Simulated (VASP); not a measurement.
# BiB (P6_3/mmc) in VASP: a series of runs

BiB is run at these levels: r2SCAN; tasks: single point.

Program: VASP 6.6.1. These are calculated values, not measurements. Logs are shortened: lines on timing, memory, paths and dates and some standing lists are left out, and cuts for length are marked.

## Step 1: The cell of the first run

Symmetry: P6_3/mmc, No. 194, hexagonal system. The conventional cell has a = 3.774 Å, b = 3.774 Å, c = 6.063 Å, α = 90.00°, β = 90.00°, γ = 120.00°. Within 3.5 Å of B (site symmetry -3m) lie 6 Bi at 2.65 Å and 2 B at 3.03 Å. Bi (site symmetry -6m2) has 6 B at 2.65 Å within 3.5 Å.

## Step 2: Single point, r2SCAN

Input file POSCAR:

```
BiB
1.0
    3.7741677106      0.0000000000      0.0000000000
   -1.8870838553      3.2685251155      0.0000000000
    0.0000000000      0.0000000000      6.0627271662
B Bi
2 2
Direct
    0.0000000000      0.0000000000      0.0000000000
    0.0000000000      0.0000000000      0.5000000000
    0.3333333333      0.6666666667      0.2500000000
    0.6666666667      0.3333333333      0.7500000000
```

Input file INCAR.step1:

```
SYSTEM = BiB
PREC = Accurate ; ENCUT = 550
ISMEAR = -1 ; SIGMA = 0.02
LREAL = .False. ; LASPH = .True.
NELM = 120 ; NBANDS = 26
GGA = PE ; ALGO = Normal
EDIFF = 1E-5 ; LWAVE = .True.
LCHARG = .False. ; GGA_COMPAT = .False.
```

Input file INCAR.step2:

```
SYSTEM = BiB
PREC = Accurate ; ENCUT = 550
EDIFF = 1E-6 ; ISMEAR = -1
SIGMA = 0.02 ; LREAL = .False.
LASPH = .True. ; NELM = 120
ALGO = Normal ; ISIF = 2
LWAVE = .False. ; LCHARG = .True.
METAGGA = R2SCAN ; LMIXTAU = .True.
LELF = .True. ; LVHAR = .True.
NBANDS = 26 ; ISTART = 1
GGA_COMPAT = .False.
```

Input file KPOINTS:

```
regular mesh
0
Gamma
  6 6 4
  0 0 0
```

Potentials or basis: VASP PAW PBE potentials, release 64 (B, Bi_d).

Started as:

```
cat potpaw_PBE.64/B/POTCAR potpaw_PBE.64/Bi_d/POTCAR > POTCAR
cp INCAR.step1 INCAR
mpirun -np 1 vasp_std > vasp.out
cp INCAR.step2 INCAR
mpirun -np 1 vasp_std > vasp.out
```

OUTCAR:

```text
SYSTEM = BiB
   PREC = Accurate
   ENCUT = 550
   EDIFF = 1E-6
   ISMEAR = -1
   LREAL = .False.
   LASPH = .True.
   NELM = 120
   ISIF = 2
   METAGGA = R2SCAN
   ISTART = 1

 ion  position               nearest neighbor table
   1  0.000  0.000  0.000-   3 2.65   4 2.65   3 2.65   4 2.65   4 2.65   3 2.65
   2  0.000  0.000  0.500-   3 2.65   4 2.65   3 2.65   4 2.65   4 2.65   3 2.65
   3  0.333  0.667  0.250-   1 2.65   2 2.65   1 2.65   2 2.65   1 2.65   2 2.65   4 3.73   4 3.73
                             4 3.73   4 3.73   4 3.73   4 3.73
   4  0.667  0.333  0.750-   1 2.65   2 2.65   1 2.65   2 2.65   1 2.65   2 2.65   3 3.73   3 3.73
                             3 3.73   3 3.73   3 3.73   3 3.73

  LATTYP: Found a hexagonal cell.
 ALAT       =     3.7741677106
 C/A-ratio  =     1.6063746052

  Lattice vectors:

 A1 = (   3.7741677106,   0.0000000000,   0.0000000000)
 A2 = (  -1.8870838553,   3.2685251155,   0.0000000000)
 A3 = (   0.0000000000,   0.0000000000,   6.0627271662)

Analysis of symmetry for initial positions (statically):
=====================================================================
 Subroutine PRICEL returns:
 Original cell was already a primitive cell.

 Routine SETGRP: Setting up the symmetry group for a
 hexagonal supercell.

 Subroutine GETGRP returns: Found 24 space group operations
 (whereof 12 operations were pure point group operations)
 out of a pool of 24 trial point group operations.

The static configuration has the point symmetry D_3d.
 The point group associated with its full space group is D_6h.

Analysis of symmetry for dynamics (positions and initial velocities):
=====================================================================
 Subroutine PRICEL returns:
 Original cell was already a primitive cell.

 Routine SETGRP: Setting up the symmetry group for a
 hexagonal supercell.

 Subroutine GETGRP returns: Found 24 space group operations
 (whereof 12 operations were pure point group operations)
 out of a pool of 24 trial point group operations.

The dynamic configuration has the point symmetry D_3d.
 The point group associated with its full space group is D_6h.

 Subroutine INISYM returns: Found 24 space group operations
 (whereof 12 operations are pure point group operations),
 and found     1 'primitive' translations

----------------------------------------------------------------------------------------

                                     Primitive cell

  volume of cell :      74.7896

  direct lattice vectors                    reciprocal lattice vectors
     3.774167711  0.000000000  0.000000000     0.264959079  0.152974195  0.000000000
    -1.887083855  3.268525116  0.000000000     0.000000000  0.305948391  0.000000000
     0.000000000  0.000000000  6.062727166     0.000000000  0.000000000  0.164942273

  length of vectors
     3.774167711  3.774167711  6.062727166     0.305948391  0.305948391  0.164942273

  position of ions in fractional coordinates (direct lattice)
     0.000000000  0.000000000  0.000000000
     0.000000000  0.000000000  0.500000000
     0.333333333  0.666666667  0.250000000
     0.666666667  0.333333333  0.750000000

  ion indices of the primitive-cell ions
   primitive index   ion index
                 1           1
                 2           2
                 3           3
                 4           4

----------------------------------------------------------------------------------------

 KPOINTS: regular mesh

Automatic generation of k-mesh.
 Grid dimensions read from file:
 generate k-points for:    6    6    4

 Generating k-lattice:

  Cartesian coordinates                     Fractional coordinates (reciprocal lattice)
     0.044159846  0.025495699  0.000000000     0.166666667  0.000000000  0.000000000
     0.000000000  0.050991398  0.000000000     0.000000000  0.166666667  0.000000000
     0.000000000  0.000000000  0.041235568     0.000000000  0.000000000  0.250000000

  Length of vectors
     0.050991398  0.050991398  0.041235568

  Shift w.r.t. Gamma in fractional coordinates (k-lattice)
     0.000000000  0.000000000  0.000000000

 Subroutine IBZKPT returns following result:
 ===========================================

 Found     21 irreducible k-points:

 Following reciprocal coordinates:
            Coordinates               Weight
  0.000000  0.000000  0.000000      1.000000
  0.166667  0.000000  0.000000      6.000000
  0.333333  0.000000  0.000000      6.000000
  0.500000  0.000000  0.000000      3.000000
  0.166667  0.166667  0.000000      6.000000
  0.333333  0.166667  0.000000     12.000000
[... 13 lines left out ...]
  0.333333  0.166667  0.500000     12.000000
  0.333333  0.333333  0.500000      2.000000
   k-points           NKPTS =     21   k-points in BZ     NKDIM =     21   number of bands    NBANDS=     26
   number of dos      NEDOS =    301   number of ions     NIONS =      4
   total plane-waves  NPLWV =  43200
   dimension x,y,z NGX =    30 NGY =   30 NGZ =   48
   dimension x,y,z NGXF=    60 NGYF=   60 NGZF=   96
   ions per type =               2   2
   NGX,Y,Z   is equivalent  to a cutoff of  13.21, 13.21, 13.16 a.u.
   NGXF,Y,Z  is equivalent  to a cutoff of  26.43, 26.43, 26.32 a.u.
 SYSTEM =  BiB
   PREC   = accura    normal or accurate (medium, high low for compatibility)
   ISTART =      1    job   : 0-new  1-cont  2-samecut
   ICHARG =      0    charge: 1-file 2-atom 10-const
   ISPIN  =      1    spin polarized calculation?
   LNONCOLLINEAR =      F non collinear calculations
   LSORBIT =      F    spin-orbit coupling
   LASPH  =      T    aspherical Exc in radial PAW
   ENCUT  =  550.0 eV  40.42 Ry    6.36 a.u.   7.22  7.22 11.59*2*pi/ulx,y,z
   NELM   =    120;   NELMIN=  2; NELMDL=  0     # of ELM steps
   EDIFF  = 0.1E-05   stopping-criterion for ELM
   LREAL  =      F    real-space projection
   EDIFFG = 0.1E-04   stopping-criterion for IOM
   NSW    =      0    number of steps for IOM
   IBRION =     -1    ionic relax: 0-MD 1-quasi-New 2-CG
   NFREE  =      0    steps in history (QN), initial steepest desc. (CG)
   ISIF   =      2    stress and relaxation
   ISYM   =      2    0-nonsym 1-usesym 2-fastsym
   POTIM  = 0.5000    time-step for ionic-motion
   TEBEG  =    0.0;   TEEND  =   0.0 temperature during run
   PSTRESS=    0.0 pullay stress
   NELECT =      36.0000    total number of electrons
   NUPDOWN=      -1.0000    fix difference up-down
   EMIN   =  10.00;   EMAX   =-10.00  energy-range for DOS
   EFERMI =   0.00;   METHOD = LEGACY
   ISMEAR =    -1;   SIGMA  =   0.02  broadening in eV -4-tet -1-fermi 0-gaus
   EFERMI_NEDOS =   21; number of points for ismear=-14 and -15
   IALGO  =     38    algorithm
   IMIX   =      4    mixing-type and parameters
     AMIX     =   0.40;   BMIX     =  1.00
     AMIX_MAG =   1.60;   BMIX_MAG =  1.00
  volume/ion in A,a.u.               =      18.70       126.18
  Fermi-wavevector in a.u.,A,eV,Ry     =   1.283006  2.424530 22.396606  1.646104
  Thomas-Fermi vector in A             =   2.415284
   LORBIT       =      0    0 simple, 1 ext, 2 COOP (PROOUT), +10 PAW based schemes
   METAGGA = R2SCAN    functional components
   LHFCALC =     F    Hartree Fock is set to
   AEXX    =    0.0000 exact exchange contribution
   IVDW    =     0    specifies the selected vdW correction
   LEPSILON=     F    determine dielectric tensor
   LRPA    =     F    only Hartree local field effects (RPA)
 non-spin polarized calculation
  energy-cutoff  :      550.00
  volume of cell :       74.79
 maximum number of plane-waves:      2204
 NGX is ok and might be reduce to    30

 number of electron      36.0000005 magnetization

 Free energy of the ion-electron system (eV)
  ---------------------------------------------------
  ext. energy  EPLUGINS =         0.00000000
  ---------------------------------------------------
  free energy    TOTEN  =      -126.44432372 eV

  energy without entropy =     -126.44242617  energy(sigma->0) =     -126.44337494

 E-fermi :   8.0902     XC(G=0): -11.5866

 val. band max:        7.9659856788   @ k =   0.0000   0.0000   0.5000
 cond. band min:       8.1120862828   @ k =   0.3333   0.0000   0.5000
 fundamental gap:      0.1461006040
 Fermi energy:         8.0901814746

 k-point     1 :       0.0000    0.0000    0.0000
  band No.  band energies     occupation
      1     -15.6658      2.00000
      2     -15.6658      2.00000
      3     -15.6512      2.00000
      4     -15.6512      2.00000
      5     -15.6512      2.00000
      6     -15.6472      2.00000
[... 18 lines left out ...]
     25      13.9796      0.00000
     26      15.2227      0.00000

 k-point     2 :       0.1667    0.0000    0.0000
  band No.  band energies     occupation
      1     -15.6783      2.00000
      2     -15.6543      2.00000
      3     -15.6518      2.00000
      4     -15.6489      2.00000
      5     -15.6450      2.00000
      6     -15.6381      2.00000
[... 18 lines left out ...]
     25      13.8410      0.00000
     26      14.3767      0.00000

 k-point     3 :       0.3333    0.0000    0.0000
  band No.  band energies     occupation
      1     -15.6986      2.00000
      2     -15.6811      2.00000
      3     -15.6669      2.00000
      4     -15.6599      2.00000
      5     -15.6164      2.00000
      6     -15.6148      2.00000
[... 18 lines left out ...]
     25      15.4197      0.00000
     26      16.3809      0.00000

 k-point     4 :       0.5000    0.0000    0.0000
  band No.  band energies     occupation
      1     -15.7081      2.00000
      2     -15.6964      2.00000
      3     -15.6748      2.00000
      4     -15.6636      2.00000
      5     -15.6238      2.00000
      6     -15.6051      2.00000
[... 18 lines left out ...]
     25      16.6616      0.00000
     26      17.0017      0.00000
[... 409 lines left out ...]
      1     -15.6760      2.00000
      2     -15.6760      2.00000
      3     -15.6535      2.00000
      4     -15.6535      2.00000
      5     -15.6347      2.00000
      6     -15.6347      2.00000
[... 18 lines left out ...]
     25      15.5367      0.00000
     26      15.5367      0.00000

 k-point    20 :       0.3333    0.1667    0.5000
  band No.  band energies     occupation
      1     -15.6781      2.00000
      2     -15.6781      2.00000
      3     -15.6618      2.00000
      4     -15.6618      2.00000
      5     -15.6323      2.00000
      6     -15.6323      2.00000
[... 18 lines left out ...]
     25      15.7208      0.00000
     26      15.7208      0.00000

 k-point    21 :       0.3333    0.3333    0.5000
  band No.  band energies     occupation
      1     -15.6701      2.00000
      2     -15.6701      2.00000
      3     -15.6523      2.00000
      4     -15.6523      2.00000
      5     -15.6276      2.00000
      6     -15.6276      2.00000
[... 18 lines left out ...]
     25      15.6071      0.00000
     26      15.6071      0.00000

------------------------ aborting loop because EDIFF is reached ----------------------------------------

  FORCE on cell =-STRESS in cart. coord.  units (eV):
  Direction    XX          YY          ZZ          XY          YZ          ZX
  --------------------------------------------------------------------------------------
  -------------------------------------------------------------------------------------
  Total       -0.2095787     -0.2095787      0.2752420     -0.0000000      0.0000000     -0.0000000
  in kB       -4.4896933     -4.4896933      5.8963633     -0.0000000      0.0000000     -0.0000000
  external PRESSURE =      -1.0276745 kB  Pullay stress =       0.0000000 kB

 VOLUME and BASIS-vectors are now :
 -----------------------------------------------------------------------------
  energy-cutoff  :      550.00
  volume of cell :       74.79
      direct lattice vectors                 reciprocal lattice vectors
     3.774167711  0.000000000  0.000000000     0.264959079  0.152974195  0.000000000
    -1.887083855  3.268525116  0.000000000     0.000000000  0.305948391  0.000000000
     0.000000000  0.000000000  6.062727166     0.000000000  0.000000000  0.164942273

 POSITION                                       TOTAL-FORCE (eV/Angst)
 -----------------------------------------------------------------------------------
      0.00000      0.00000      0.00000        -0.000000      0.000000      0.000000
      0.00000      0.00000      3.03136        -0.000000      0.000000      0.000000
     -0.00000      2.17902      1.51568        -0.000000      0.000000     -0.000000
      1.88708      1.08951      4.54705         0.000000     -0.000000      0.000000
 -----------------------------------------------------------------------------------
    total drift:                               -0.000000      0.000000     -0.000000

  FREE ENERGIE OF THE ION-ELECTRON SYSTEM (eV)
  ---------------------------------------------------
  free  energy   TOTEN  =      -126.4443237195 eV

  energy  without entropy=     -126.4424261657  energy(sigma->0) =     -126.44337494
```

Run time: 3.1 min. Hardware: 1 thread of Intel Xeon (Emerald Rapids), shared host; peak memory 0.22 GiB.

What came out:

- Free energy: -126.4443 eV
- Pressure: -0.1 GPa
- Band gap on the k mesh: zero (bands 18 and 19 overlap by 4.82 eV)

Stress tensor (GPa, compression positive):
```
-0.45  0.00  0.00
 0.00 -0.45  0.00
 0.00  0.00  0.59
```

Caveat: the PAW data sets were made with another functional, which shifts forces and pressure a little; spin-orbit coupling is left out, which moves the levels of the heavy elements.

## Step 3: Single point, r2SCAN

POSCAR is that of step 2.

Input file INCAR.step1:

```
  PREC = Accurate
  ENCUT = 550
  ISMEAR = -1
  SIGMA = 0.02
  LREAL = F
  LASPH = T
  NELM = 120
  NBANDS = 26
  GGA = PE
  ALGO = Normal
  EDIFF = 1E-5
  LWAVE = T
  LCHARG = F
  GGA_COMPAT = F
```

Input file INCAR.step2:

```
  PREC = Accurate
  ENCUT = 550
  EDIFF = 1E-6
  ISMEAR = -1
  SIGMA = 0.02
  LREAL = F
  LASPH = T
  NELM = 120
  ALGO = Normal
  ISIF = 2
  LWAVE = F
  LCHARG = F
  METAGGA = R2SCAN
  LMIXTAU = T
  NBANDS = 26
  ISTART = 1
  GGA_COMPAT = F
```

Input file KPOINTS:

```
regular mesh
0
Gamma
  6 6 4
```

Potentials or basis: VASP PAW PBE potentials, release 64 (B, Bi_d).

Started as:

```
cat potpaw_PBE.64/B/POTCAR potpaw_PBE.64/Bi_d/POTCAR > POTCAR
cp INCAR.step1 INCAR
mpirun -np 1 vasp_std > vasp.out
cp INCAR.step2 INCAR
mpirun -np 1 vasp_std > vasp.out
```

It took 1.7 min on 1 thread of Intel Xeon (Emerald Rapids), shared host; peak memory 0.22 GiB.

The run converged. Its results:

```yaml
Free_energy: -126.4443 eV
Pressure: -0.1 GPa
Band_gap_on_the_k_mesh: zero (bands 18 and 19 overlap by 4.82 eV)
```

Stress tensor (GPa, compression positive):
```
-0.45  0.00  0.00
 0.00 -0.45  0.00
 0.00  0.00  0.59
```

Levels at points of the mesh, in eV from the Fermi level:
```csv
k point,band 16,band 17,band 18,band 19,band 20,band 21
"(0.00, 0.00, 0.00)",-0.73,0.66,1.46,1.46,1.49,1.49
"(0.50, 0.00, 0.00)",-4.65,-3.32,0.91,1.13,1.61,2.04
"(0.00, 0.00, 0.50)",-0.12,-0.12,-0.12,1.07,1.07,3.75
"(0.50, 0.00, 0.50)",-2.11,-1.83,-1.83,-1.17,-1.17,3.40
```

Caveat: the PAW data sets were made with another functional, which shifts forces and pressure a little; spin-orbit coupling is left out, which moves the levels of the heavy elements.

The gap in the log of VASP goes by the Fermi energy; the results here count the filled bands.